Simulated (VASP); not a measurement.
# As in VASP: single point with r2SCAN+rVV10

Aim: the single point of As with r2SCAN+rVV10.

All numbers are computed with VASP 6.6.1; they aren't measurements. Logs are shortened: lines on timing, memory, paths and dates and some standing lists are left out, and cuts for length are marked.

**1. The cell of the first run**

The cell holds a slab with vacuum, 2 atoms: a = 3.622 Å, b = 3.622 Å, c = 22.220 Å, α = 90.00°, β = 90.00°, γ = 120.00°.

**2. Single point, r2SCAN+rVV10**

POSCAR reads:

```
As
1.0
    3.6216357247      0.0000000000      0.0000000000
   -1.8108178623      3.1364285408      0.0000000000
    0.0000000000      0.0000000000     22.2200000000
As
2
Direct
    0.6666666667      0.3333333333      0.6218422990
    0.0000000000      0.0000000000      0.6829374031
```

INCAR.step1 reads:

```
SYSTEM = As
PREC = Accurate
ENCUT = 440
ISMEAR = 0
SIGMA = 0.04
LREAL = .False.
LASPH = .True.
NELM = 120
LDIPOL = .True.
IDIPOL = 3
DIPOL = 0.5 0.5 0.652
NBANDS = 12
GGA = PE
ALGO = Normal
EDIFF = 1E-5
LWAVE = .True.
LCHARG = .False.
GGA_COMPAT = .False.
NELMDL = -8
```

INCAR.step2 reads:

```
SYSTEM = As
PREC = Accurate
ENCUT = 440
EDIFF = 1E-6
ISMEAR = 0
SIGMA = 0.04
LREAL = .False.
LASPH = .True.
NELM = 120
ALGO = Normal
ISIF = 2
LWAVE = .False.
LCHARG = .False.
LDIPOL = .True.
IDIPOL = 3
DIPOL = 0.5 0.5 0.652
METAGGA = R2SCAN
LMIXTAU = .True.
LUSE_VDW = .True.
IVDW_NL = 2
BPARAM = 11.95
CPARAM = 0.0093
NBANDS = 12
ISTART = 1
GGA_COMPAT = .False.
```

KPOINTS reads:

```
regular mesh
0
Gamma
  12 12 1
  0 0 0
```

Potentials or basis: VASP PAW PBE potentials, release 64 (As).

The run is started by

```sh
$ cat potpaw_PBE.64/As/POTCAR > POTCAR
$ cp INCAR.step1 INCAR
$ mpirun -np 1 vasp_std > vasp.out
$ cp INCAR.step2 INCAR
$ mpirun -np 1 vasp_std > vasp.out
```

OUTCAR:

```text
SYSTEM = As
   PREC = Accurate
   ENCUT = 440
   EDIFF = 1E-6
   ISMEAR = 0
   LREAL = .False.
   LASPH = .True.
   NELM = 120
   ISIF = 2
   METAGGA = R2SCAN
   IVDW_NL = 2
   BPARAM = 11.95
   ISTART = 1

 ion  position               nearest neighbor table
   1  0.667  0.333  0.622-   2 2.49   2 2.49   2 2.49
   2  0.000  0.000  0.683-   1 2.49   1 2.49   1 2.49

  LATTYP: Found a hexagonal cell.
 ALAT       =     3.6216357247
 C/A-ratio  =     6.1353492425

  Lattice vectors:

 A1 = (   3.6216357247,   0.0000000000,   0.0000000000)
 A2 = (  -1.8108178623,   3.1364285408,   0.0000000000)
 A3 = (   0.0000000000,   0.0000000000,  22.2200000000)

Analysis of symmetry for initial positions (statically):
=====================================================================
 Subroutine PRICEL returns:
 Original cell was already a primitive cell.

 Routine SETGRP: Setting up the symmetry group for a
 hexagonal supercell.

 Subroutine GETGRP returns: Found 12 space group operations
 (whereof  6 operations were pure point group operations)
 out of a pool of 24 trial point group operations.

The static configuration has the point symmetry C_3v.
 The point group associated with its full space group is D_3d.

Analysis of symmetry for dynamics (positions and initial velocities):
=====================================================================
 Subroutine PRICEL returns:
 Original cell was already a primitive cell.

 Routine SETGRP: Setting up the symmetry group for a
 hexagonal supercell.

 Subroutine GETGRP returns: Found 12 space group operations
 (whereof  6 operations were pure point group operations)
 out of a pool of 24 trial point group operations.

The dynamic configuration has the point symmetry C_3v.
 The point group associated with its full space group is D_3d.

 Subroutine INISYM returns: Found 12 space group operations
 (whereof  6 operations are pure point group operations),
 and found     1 'primitive' translations

----------------------------------------------------------------------------------------

                                     Primitive cell

  volume of cell :     252.3970

  direct lattice vectors                    reciprocal lattice vectors
     3.621635725  0.000000000  0.000000000     0.276118328  0.159416991  0.000000000
[... 94 lines left out ...]
   EFERMI =   0.00;   METHOD = LEGACY
   ISMEAR =     0;   SIGMA  =   0.04  broadening in eV -4-tet -1-fermi 0-gaus
   EFERMI_NEDOS =   21; number of points for ismear=-14 and -15
   IALGO  =     38    algorithm
   IMIX   =      4    mixing-type and parameters
     AMIX     =   0.40;   BMIX     =  1.00
     AMIX_MAG =   1.60;   BMIX_MAG =  1.00
  volume/ion in A,a.u.               =     126.20       851.63
  Fermi-wavevector in a.u.,A,eV,Ry     =   0.558102  1.054659  4.237910  0.311478
  Thomas-Fermi vector in A             =   1.592981
   LORBIT       =      0    0 simple, 1 ext, 2 COOP (PROOUT), +10 PAW based schemes
   METAGGA = R2SCAN    functional components
   LHFCALC =     F    Hartree Fock is set to
   AEXX    =    0.0000 exact exchange contribution
   IVDW_NL    =     2    kernel type
   BPARAM     =11.9500
   IVDW    =     0    specifies the selected vdW correction
   LEPSILON=     F    determine dielectric tensor
   LRPA    =     F    only Hartree local field effects (RPA)
 non-spin polarized calculation
 Gauss-broadening in eV      SIGMA  =   0.04
  energy-cutoff  :      440.00
  volume of cell :      252.40
 maximum number of plane-waves:      5345
 NGX is ok and might be reduce to    28

 dipolmoment           0.000000      0.000000      0.000000 electrons x Angstroem

 number of electron      10.0000001 magnetization

 dipolmoment           0.000000      0.000000     -0.000011 electrons x Angstroem

 Free energy of the ion-electron system (eV)
  ---------------------------------------------------
  ext. energy  EPLUGINS =         0.00000000
  ---------------------------------------------------
  free energy    TOTEN  =       -28.98339261 eV

  energy without entropy =      -28.98339261  energy(sigma->0) =      -28.98339261

 E-fermi :  -3.9755     XC(G=0):  -2.2794

 val. band max:       -4.2111487240   @ k =   0.0000   0.0000   0.0000
 cond. band min:      -2.1225518936   @ k =   0.3333  -0.0000   0.0000
 fundamental gap:      2.0885968305
 Fermi energy:        -3.9754742818

 k-point     1 :       0.0000    0.0000    0.0000
  band No.  band energies     occupation
      1     -18.1013      2.00000
      2     -11.2534      2.00000
      3      -4.3958      2.00000
      4      -4.2111      2.00000
      5      -4.2111      2.00000
      6      -1.8530      0.00000
      7      -0.3674      0.00000
      8      -0.3674      0.00000
      9       1.4997      0.00000
     10       1.6507      0.00000
     11       2.1811      0.00000
     12       2.6470      0.00000
[... 256 lines left out ...]
 k-point    19 :       0.3333    0.3333    0.0000
  band No.  band energies     occupation
      1     -14.3930      2.00000
      2     -14.3930      2.00000
      3      -8.5936      2.00000
      4      -6.0086      2.00000
      5      -6.0086      2.00000
      6      -1.6173      0.00000
      7       1.0454      0.00000
      8       1.0454      0.00000
      9       4.7003      0.00000
     10       5.4282      0.00000
     11       5.4285      0.00000
     12       6.2160      0.00000

------------------------ aborting loop because EDIFF is reached ----------------------------------------

 vacuum level on the upper side and lower side of the slab       (xc-potential included)        -0.070        -0.055

  FORCE on cell =-STRESS in cart. coord.  units (eV):
  Direction    XX          YY          ZZ          XY          YZ          ZX
  --------------------------------------------------------------------------------------
  -------------------------------------------------------------------------------------
  Total       -0.7529250     -0.7529250      0.0909222     -0.0000000      0.0000000      0.0000000
  in kB       -4.7794515     -4.7794515      0.5771602     -0.0000000      0.0000000      0.0000000
  external PRESSURE =      -2.9939143 kB  Pullay stress =       0.0000000 kB

 VOLUME and BASIS-vectors are now :
 -----------------------------------------------------------------------------
  energy-cutoff  :      440.00
  volume of cell :      252.40
      direct lattice vectors                 reciprocal lattice vectors
     3.621635725  0.000000000  0.000000000     0.276118328  0.159416991  0.000000000
    -1.810817862  3.136428541  0.000000000     0.000000000  0.318833982  0.000000000
     0.000000000  0.000000000 22.220000000     0.000000000  0.000000000  0.045004500

 POSITION                                       TOTAL-FORCE (eV/Angst)
 -----------------------------------------------------------------------------------
      1.81082      1.04548     13.81734         0.000000     -0.000000     -0.077312
      0.00000      0.00000     15.17487        -0.000000      0.000000      0.077312
 -----------------------------------------------------------------------------------
    total drift:                               -0.000000     -0.000000     -0.000118

  FREE ENERGIE OF THE ION-ELECTRON SYSTEM (eV)
  ---------------------------------------------------
  free  energy   TOTEN  =       -28.9833926100 eV

  energy  without entropy=      -28.9833926100  energy(sigma->0) =      -28.98339261

 vacuum level on the upper side and lower side of the slab         1.658         1.648
```

OUTCAR.step1:

```text
SYSTEM = As
   PREC = Accurate
   ENCUT = 440
   ISMEAR = 0
   LREAL = .False.
   LASPH = .True.
   NELM = 120
   GGA = PE
[... 507 lines left out ...]
      1.81082      1.04548     13.81734         0.000000      0.000000     -0.460269
      0.00000      0.00000     15.17487        -0.000000     -0.000000      0.460269
 -----------------------------------------------------------------------------------
    total drift:                               -0.000000      0.000000      0.000091

  FREE ENERGIE OF THE ION-ELECTRON SYSTEM (eV)
  ---------------------------------------------------
  free  energy   TOTEN  =        -9.3246812814 eV

  energy  without entropy=       -9.3246812814  energy(sigma->0) =       -9.32468128

 vacuum level on the upper side and lower side of the slab         1.681         1.681
```

Wall time 8.5 min (1 thread of Intel Xeon (Emerald Rapids), shared host); peak memory 0.82 GiB.

What came out:

```yaml
Free_energy: -28.9834 eV
Largest_force: 0.077 eV/Å
Band_gap_on_the_k_mesh: 2.09 eV (least direct gap 2.31 eV)
```

Forces on the atoms (eV/Å):
```
As   0.000  0.000 -0.077
As   0.000  0.000  0.077
```

Caveat: the PAW data sets were made with another functional, which shifts forces and pressure a little.
